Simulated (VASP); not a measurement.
# HfS2 (v_ha.a) in VASP: single point with PBE+D3(BJ)

Aim: the single point of HfS2 (v_ha.a) with PBE+D3(BJ).

Program: VASP 6.6.1. These are calculated values, not measurements. Logs are shortened: lines on timing, memory, paths and dates and some standing lists are left out, and cuts for length are marked.

**1. The cell of the first run**

The cell holds a slab with vacuum, 3 atoms: a = 3.618 Å, b = 3.618 Å, c = 22.480 Å, α = 90.00°, β = 90.00°, γ = 120.00°.

**2. Single point, PBE+D3(BJ)**

INCAR reads:

```
SYSTEM = HfS2
PREC     = Accurate       ! precision mode
ENCUT    = 400            ! plane-wave cutoff, eV
EDIFF    = 1E-6           ! SCF threshold, eV
ISMEAR   = 0              ! smearing method
SIGMA    = 0.04           ! smearing width, eV
LREAL    = .FALSE.        ! projectors in reciprocal space
LASPH    = .TRUE.         ! aspherical terms in the spheres
NELM     = 120            ! most SCF steps
ALGO     = Normal         ! electronic algorithm
ISIF     = 2              ! what is computed and relaxed
LWAVE    = .FALSE.        ! write WAVECAR
LCHARG   = .FALSE.        ! write CHGCAR
LDIPOL   = .TRUE.       
IDIPOL   = 3            
DIPOL    = 0.5 0.5 0.403
GGA      = PE             ! functional
IVDW     = 12             ! dispersion correction
NBANDS   = 18             ! bands
GGA_COMPAT= .FALSE.      
NELMDL   = -8
```

KPOINTS reads:

```
regular mesh
0
G
  12 12 1
  0 0 0
```

POSCAR reads:

```
HfS2
1.0
    3.6178544650      0.0000000000      0.0000000000
   -1.8089272325      3.1331538739      0.0000000000
    0.0000000000      0.0000000000     22.4800000000
S Hf
2 1
Direct
    0.3333333333      0.6666666667      0.3385158463
    0.6666666667      0.3333333333      0.4681559789
    0.0000000000      0.0000000000      0.4031789965
```

Potentials or basis: VASP PAW PBE potentials, release 64 (S, Hf_pv).

The run is started by

```console
cat potpaw_PBE.64/S/POTCAR potpaw_PBE.64/Hf_pv/POTCAR > POTCAR
mpirun -np 1 vasp_std > vasp.out
```

OUTCAR:

```text
SYSTEM = HfS2
   PREC = Accurate
   ENCUT = 400
   EDIFF = 1E-6
   ISMEAR = 0
   LREAL = .FALSE.
   LASPH = .TRUE.
   NELM = 120
   ISIF = 2
   GGA = PE
   IVDW = 12
   NELMDL = -8
 IVDW          = 12

 ion  position               nearest neighbor table
   1  0.333  0.667  0.339-   3 2.54   3 2.54   3 2.54
   2  0.667  0.333  0.468-   3 2.55   3 2.55   3 2.55
   3  0.000  0.000  0.403-   1 2.54   1 2.54   1 2.54   2 2.55   2 2.55   2 2.55

  LATTYP: Found a hexagonal cell.
 ALAT       =     3.6178544650
 C/A-ratio  =     6.2136275015

  Lattice vectors:

 A1 = (   3.6178544650,   0.0000000000,   0.0000000000)
 A2 = (  -1.8089272325,   3.1331538739,   0.0000000000)
 A3 = (   0.0000000000,   0.0000000000,  22.4800000000)

Analysis of symmetry for initial positions (statically):
=====================================================================
 Subroutine PRICEL returns:
 Original cell was already a primitive cell.

 Routine SETGRP: Setting up the symmetry group for a
 hexagonal supercell.

 Subroutine GETGRP returns: Found  6 space group operations
 (whereof  6 operations were pure point group operations)
 out of a pool of 24 trial point group operations.

The static configuration has the point symmetry C_3v.

Analysis of symmetry for dynamics (positions and initial velocities):
=====================================================================
 Subroutine PRICEL returns:
 Original cell was already a primitive cell.

 Routine SETGRP: Setting up the symmetry group for a
 hexagonal supercell.

 Subroutine GETGRP returns: Found  6 space group operations
 (whereof  6 operations were pure point group operations)
 out of a pool of 24 trial point group operations.

The dynamic configuration has the point symmetry C_3v.

 Subroutine INISYM returns: Found  6 space group operations
 (whereof  6 operations are pure point group operations),
 and found     1 'primitive' translations

----------------------------------------------------------------------------------------

                                     Primitive cell

  volume of cell :     254.8174

  direct lattice vectors                    reciprocal lattice vectors
     3.617854465  0.000000000  0.000000000     0.276406917  0.159583608  0.000000000
    -1.808927233  3.133153874  0.000000000     0.000000000  0.319167216  0.000000000
     0.000000000  0.000000000 22.480000000     0.000000000  0.000000000  0.044483986

  length of vectors
     3.617854465  3.617854465 22.480000000     0.319167216  0.319167216  0.044483986

  position of ions in fractional coordinates (direct lattice)
     0.333333333  0.666666667  0.338515846
     0.666666667  0.333333333  0.468155979
     0.000000000  0.000000000  0.403178997

  ion indices of the primitive-cell ions
   primitive index   ion index
                 1           1
                 2           2
                 3           3

----------------------------------------------------------------------------------------

 KPOINTS: regular mesh

Automatic generation of k-mesh.
 Grid dimensions read from file:
 generate k-points for:   12   12    1

 Generating k-lattice:

  Cartesian coordinates                     Fractional coordinates (reciprocal lattice)
     0.023033910  0.013298634  0.000000000     0.083333333  0.000000000  0.000000000
     0.000000000  0.026597268  0.000000000     0.000000000  0.083333333  0.000000000
     0.000000000  0.000000000  0.044483986     0.000000000  0.000000000  1.000000000

  Length of vectors
     0.026597268  0.026597268  0.044483986

  Shift w.r.t. Gamma in fractional coordinates (k-lattice)
     0.000000000  0.000000000  0.000000000

 Subroutine IBZKPT returns following result:
 ===========================================

 Found     19 irreducible k-points:

 Following reciprocal coordinates:
            Coordinates               Weight
  0.000000  0.000000  0.000000      1.000000
  0.083333  0.000000  0.000000      6.000000
  0.166667 -0.000000  0.000000      6.000000
  0.250000 -0.000000  0.000000      6.000000
  0.333333 -0.000000  0.000000      6.000000
  0.416667  0.000000  0.000000      6.000000
[... 11 lines left out ...]
  0.333333  0.250000  0.000000     12.000000
  0.333333  0.333333  0.000000      2.000000
   k-points           NKPTS =     19   k-points in BZ     NKDIM =     19   number of bands    NBANDS=     18
   number of dos      NEDOS =    301   number of ions     NIONS =      3
   total plane-waves  NPLWV =  86400
   dimension x,y,z NGX =    24 NGY =   24 NGZ =  150
   dimension x,y,z NGXF=    48 NGYF=   48 NGZF=  300
   ions per type =               2   1
   NGX,Y,Z   is equivalent  to a cutoff of  11.03, 11.03, 11.09 a.u.
   NGXF,Y,Z  is equivalent  to a cutoff of  22.06, 22.06, 22.19 a.u.
 SYSTEM =  HfS2
   PREC   = accura    normal or accurate (medium, high low for compatibility)
   ISTART =      0    job   : 0-new  1-cont  2-samecut
   ICHARG =      2    charge: 1-file 2-atom 10-const
   ISPIN  =      1    spin polarized calculation?
   LNONCOLLINEAR =      F non collinear calculations
   LSORBIT =      F    spin-orbit coupling
   LASPH  =      T    aspherical Exc in radial PAW
   ENCUT  =  400.0 eV  29.40 Ry    5.42 a.u.   5.90  5.90 36.66*2*pi/ulx,y,z
   NELM   =    120;   NELMIN=  2; NELMDL= -8     # of ELM steps
   EDIFF  = 0.1E-05   stopping-criterion for ELM
   LREAL  =      F    real-space projection
   EDIFFG = 0.1E-04   stopping-criterion for IOM
   NSW    =      0    number of steps for IOM
   IBRION =     -1    ionic relax: 0-MD 1-quasi-New 2-CG
   NFREE  =      0    steps in history (QN), initial steepest desc. (CG)
   ISIF   =      2    stress and relaxation
   ISYM   =      2    0-nonsym 1-usesym 2-fastsym
   POTIM  = 0.5000    time-step for ionic-motion
   TEBEG  =    0.0;   TEEND  =   0.0 temperature during run
   PSTRESS=    0.0 pullay stress
   NELECT =      22.0000    total number of electrons
   NUPDOWN=      -1.0000    fix difference up-down
   EMIN   =  10.00;   EMAX   =-10.00  energy-range for DOS
   EFERMI =   0.00;   METHOD = LEGACY
   ISMEAR =     0;   SIGMA  =   0.04  broadening in eV -4-tet -1-fermi 0-gaus
   EFERMI_NEDOS =   21; number of points for ismear=-14 and -15
   IALGO  =     38    algorithm
   IMIX   =      4    mixing-type and parameters
     AMIX     =   0.40;   BMIX     =  1.00
     AMIX_MAG =   1.60;   BMIX_MAG =  1.00
  volume/ion in A,a.u.               =      84.94       573.20
  Fermi-wavevector in a.u.,A,eV,Ry     =   0.723557  1.367324  7.123120  0.523535
  Thomas-Fermi vector in A             =   1.813804
   LORBIT       =      0    0 simple, 1 ext, 2 COOP (PROOUT), +10 PAW based schemes
   GGA     = PE    functional components
   LHFCALC =     F    Hartree Fock is set to
   AEXX    =    0.0000 exact exchange contribution
   IVDW    =    12    specifies the selected vdW correction
   LEPSILON=     F    determine dielectric tensor
   LRPA    =     F    only Hartree local field effects (RPA)
 non-spin polarized calculation
 Gauss-broadening in eV      SIGMA  =   0.04
  energy-cutoff  :      400.00
  volume of cell :      254.82
 maximum number of plane-waves:      4668
 NGX is ok and might be reduce to    24
   NGX = 11   NGY = 11   NGZ = 73

 dipolmoment           0.000000      0.000000     -0.000001 electrons x Angstroem

 number of electron      21.9999997 magnetization

 dipolmoment           0.000000      0.000000      0.001458 electrons x Angstroem

 Free energy of the ion-electron system (eV)
  ---------------------------------------------------
  ext. energy  EPLUGINS =         0.00000000
  ---------------------------------------------------
  free energy    TOTEN  =       -22.91893287 eV

  energy without entropy =      -22.91893287  energy(sigma->0) =      -22.91893287

 E-fermi :  -3.6416     XC(G=0):  -2.9722

 val. band max:       -3.8398757556   @ k =   0.0000   0.0000   0.0000
 cond. band min:      -2.6199411868   @ k =   0.5000  -0.0000   0.0000
 fundamental gap:      1.2199345688
 Fermi energy:        -3.6415918306

 k-point     1 :       0.0000    0.0000    0.0000
  band No.  band energies     occupation
      1     -34.4967      2.00000
      2     -34.3851      2.00000
      3     -34.3851      2.00000
      4     -16.6874      2.00000
      5     -15.3048      2.00000
      6      -7.9566      2.00000
[... 10 lines left out ...]
     17       1.8637      0.00000
     18       2.1250      0.00000

 k-point     2 :       0.0833    0.0000    0.0000
  band No.  band energies     occupation
      1     -34.4941      2.00000
      2     -34.3986      2.00000
      3     -34.3882      2.00000
      4     -16.6065      2.00000
      5     -15.3090      2.00000
      6      -7.8664      2.00000
[... 10 lines left out ...]
     17       1.8221      0.00000
     18       2.2920      0.00000

 k-point     3 :       0.1667   -0.0000    0.0000
  band No.  band energies     occupation
      1     -34.4871      2.00000
      2     -34.4352      2.00000
      3     -34.3964      2.00000
      4     -16.3790      2.00000
      5     -15.3196      2.00000
      6      -7.6242      2.00000
[... 10 lines left out ...]
     17       2.2984      0.00000
     18       2.6988      0.00000

 k-point     4 :       0.2500   -0.0000    0.0000
  band No.  band energies     occupation
      1     -34.4859      2.00000
      2     -34.4761      2.00000
      3     -34.4077      2.00000
      4     -16.0543      2.00000
      5     -15.3261      2.00000
      6      -7.4626      2.00000
[... 10 lines left out ...]
     17       2.9207      0.00000
     18       3.2160      0.00000

 k-point     5 :       0.3333   -0.0000    0.0000
  band No.  band energies     occupation
      1     -34.5338      2.00000
      2     -34.4672      2.00000
      3     -34.4189      2.00000
      4     -15.7381      2.00000
      5     -15.2896      2.00000
      6      -7.8620      2.00000
[... 10 lines left out ...]
     17       2.8614      0.00000
     18       3.7361      0.00000

 k-point     6 :       0.4167    0.0000    0.0000
  band No.  band energies     occupation
      1     -34.5692      2.00000
      2     -34.4601      2.00000
      3     -34.4271      2.00000
      4     -15.5861      2.00000
      5     -15.1521      2.00000
      6      -8.3878      2.00000
[... 202 lines left out ...]
 k-point    16 :       0.4167    0.1667    0.0000
  band No.  band energies     occupation
      1     -34.5651      2.00000
      2     -34.4615      2.00000
      3     -34.4554      2.00000
      4     -15.4313      2.00000
      5     -15.1107      2.00000
      6      -8.2748      2.00000
[... 10 lines left out ...]
     17       3.5854      0.00000
     18       3.7818      0.00000

 k-point    17 :       0.2500    0.2500    0.0000
  band No.  band energies     occupation
      1     -34.5443      2.00000
      2     -34.4694      2.00000
      3     -34.4569      2.00000
      4     -15.3413      2.00000
      5     -15.3059      2.00000
      6      -7.8183      2.00000
[... 10 lines left out ...]
     17       4.0222      0.00000
     18       4.2461      0.00000

 k-point    18 :       0.3333    0.2500    0.0000
  band No.  band energies     occupation
      1     -34.5459      2.00000
      2     -34.4890      2.00000
      3     -34.4542      2.00000
      4     -15.3139      2.00000
      5     -15.1815      2.00000
      6      -7.8984      2.00000
[... 10 lines left out ...]
     17       4.0108      0.00000
     18       4.4620      0.00000

 k-point    19 :       0.3333    0.3333    0.0000
  band No.  band energies     occupation
      1     -34.5217      2.00000
      2     -34.5213      2.00000
      3     -34.4530      2.00000
      4     -15.2345      2.00000
      5     -15.2072      2.00000
      6      -7.5780      2.00000
[... 10 lines left out ...]
     17       4.0989      0.00000
     18       5.3175      0.00000

------------------------ aborting loop because EDIFF is reached ----------------------------------------

 vacuum level on the upper side and lower side of the slab       (xc-potential included)        -0.124        -0.145

 Edisp (eV)   -0.68565

 E8    (eV) :    -0.3147

  FORCE on cell =-STRESS in cart. coord.  units (eV):
  Direction    XX          YY          ZZ          XY          YZ          ZX
  --------------------------------------------------------------------------------------
  -------------------------------------------------------------------------------------
  Total      -0.28778    -0.28778    -0.26763    -0.00000     0.00000     0.00000
  in kB      -1.80940    -1.80940    -1.68274    -0.00000     0.00000     0.00000
  external pressure =       -1.77 kB  Pullay stress =        0.00 kB

 VOLUME and BASIS-vectors are now :
 -----------------------------------------------------------------------------
  energy-cutoff  :      400.00
  volume of cell :      254.82
      direct lattice vectors                 reciprocal lattice vectors
     3.617854465  0.000000000  0.000000000     0.276406917  0.159583608  0.000000000
    -1.808927233  3.133153874  0.000000000     0.000000000  0.319167216  0.000000000
     0.000000000  0.000000000 22.480000000     0.000000000  0.000000000  0.044483986

 POSITION                                       TOTAL-FORCE (eV/Angst)
 -----------------------------------------------------------------------------------
     -0.00000      2.08877      7.60984        -0.000000      0.000000      0.050766
      1.80893      1.04438     10.52415         0.000000      0.000000     -0.113546
      0.00000      0.00000      9.06346         0.000000      0.000000      0.062780
 -----------------------------------------------------------------------------------
    total drift:                                0.000000     -0.000000     -0.000115

  FREE ENERGIE OF THE ION-ELECTRON SYSTEM (eV)
  ---------------------------------------------------
  free  energy   TOTEN  =       -23.6045865095 eV

  energy  without entropy=      -23.6045865095  energy(sigma->0) =      -23.60458651

 vacuum level on the upper side and lower side of the slab         2.383         2.361
```

Wall time 52 s (1 thread of Intel Xeon 6975P-C (Granite Rapids), shared host); peak memory 0.28 GiB.

Results:

- Free energy: -23.6046 eV
- Largest force: 0.114 eV/Å
- Band gap on the k mesh: 1.22 eV, indirect (least direct gap 2.08 eV)
- Dispersion energy per atom: -0.229 eV

Forces in eV/Å, atoms in the order of the input:
```
S    0.000  0.000  0.051
S    0.000  0.000 -0.114
Hf   0.000  0.000  0.063
```

Levels at points of the mesh, in eV from the valence-band top:
| k point | band 9 | band 10 | band 11 | band 12 | band 13 | band 14 |
| --- | --- | --- | --- | --- | --- | --- |
| (0.00, 0.00, 0.00) | -0.93 | 0.00 | 0.00 | 2.08 | 2.08 | 2.76 |
| (0.50, 0.00, 0.00) | -2.33 | -1.32 | -1.04 | 1.22 | 4.17 | 4.27 |

Caveat: spin-orbit coupling is left out, which moves the levels of the heavy elements.
